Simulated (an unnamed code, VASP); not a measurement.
## Two plane-wave programs on Sc2GeTe2

The input INCAR:

```
SYSTEM = Sc2GeTe2
  ALGO = Normal
  EDIFF = 1E-6
  EDIFFG = -0.04
  ENCUT = 600
  GGA = PE
  IBRION = 2
  ISIF = 3
  ISMEAR = 0
  LASPH = .TRUE.
  LCHARG = .FALSE.
  LREAL = .FALSE.
  LWAVE = .FALSE.
  NELM = 60
  NSW = 90
  PREC = Accurate
  SIGMA = 0.1
```

KPOINTS

```
k-points
0
G
  4 4 2
  0 0 0
```

POSCAR

```
Sc2GeTe2
1.0
    4.1446208000      0.0000000000      0.0000000000
    0.0000000000      4.1446208000      0.0000000000
    0.0000000000      0.0000000000      8.0853442600
Sc Ge Te
2 1 2
Direct
    0.0000000000      0.0000000000      0.1725645900
    0.0000000000      0.0000000000      0.8274354100
    0.0000000000      0.0000000000      0.5000000000
    0.0000000000      0.5000000000      0.0000000000
    0.5000000000      0.0000000000      0.0000000000
```

Input for the unnamed code:

```yaml
crystal:
  lattice:
    - [4.1446208, 0.0, 0.0]
    - [0.0, 4.1446208, 0.0]
    - [0.0, 0.0, 8.08534426]
  atoms:
    - { symbol: Sc, position: [0.0, 0.0, 0.17256459] }
    - { symbol: Sc, position: [0.0, 0.0, 0.82743541] }
    - { symbol: Ge, position: [0.0, 0.0, 0.5] }
    - { symbol: Te, position: [0.0, 0.5, 0.0] }
    - { symbol: Te, position: [0.5, 0.0, 0.0] }
basis:
  ecutwfc: 420
kpoints:
  mp_grid: { grid: [4, 4, 2] }
hamiltonian:
  xc: pbe
scf:
  occupations: { method: gaussian, width: 0.1 }
  lower_state_search: "off"
output:
  forces: true
  stress: true
  eigenvalues: true
relax:
  adjacent_minimum: "off"
  f_tol: 0.04
  max_steps: 70
  cell: { stress_tol: 0.4 }
```

Alike in both runs: task relaxation of cell and atoms; functional PBE; k mesh 4 × 4 × 2; occupations gaussian, width 0.1 eV; no spin polarisation.

```csv
,VASP,unnamed code
version,VASP 6.6.1,unnamed code
potentials or method,"VASP PAW PBE potentials, release 64 (Sc_sv, Ge_d, Te)","scalar-relativistic, plane waves, PAW"
plane-wave cutoff (eV),600,420
valence electrons in the cell,48,68
```

|  | VASP | unnamed code | unnamed code less VASP |
| --- | --- | --- | --- |
| gap on the k mesh at the Fermi level, each at its own relaxed structure (eV) | none | none | - |
| relaxed volume (Å³/atom) | 42.22 | 42.31 | +0.091 |
| relaxed length of the cell vector where the two differ most in proportion (Å) | 8.327 | 8.292 | -0.0350 |

A gap of «none» marks a metal or a gap that the smearing closes. VASP's potentials hold 48 valence electrons a cell and the unnamed code's 68, so a difference there can come from the potentials and not from the codes.

The k mesh is coarse, so the values compare programs but aren't converged. Neither program's run includes spin-orbit coupling. Noted on VASP's run: the volume moved by over 15 %.

Time and hardware:

- unnamed code: 203 s of wall time on 1 thread of an Intel Xeon at 2.5 GHz (Skylake/Cascade Lake), started by `dft run input.yaml --threads 1 --pin off --max-ram 2560MiB --backend cpu --events-out ev --progress --plain --runs-dir out`.

Each run was timed once on a host shared with other jobs, which can slow it. The unnamed code's time covers its whole relaxation, of 10 steps. The unnamed code was a development build. These times show the scale of the cost.
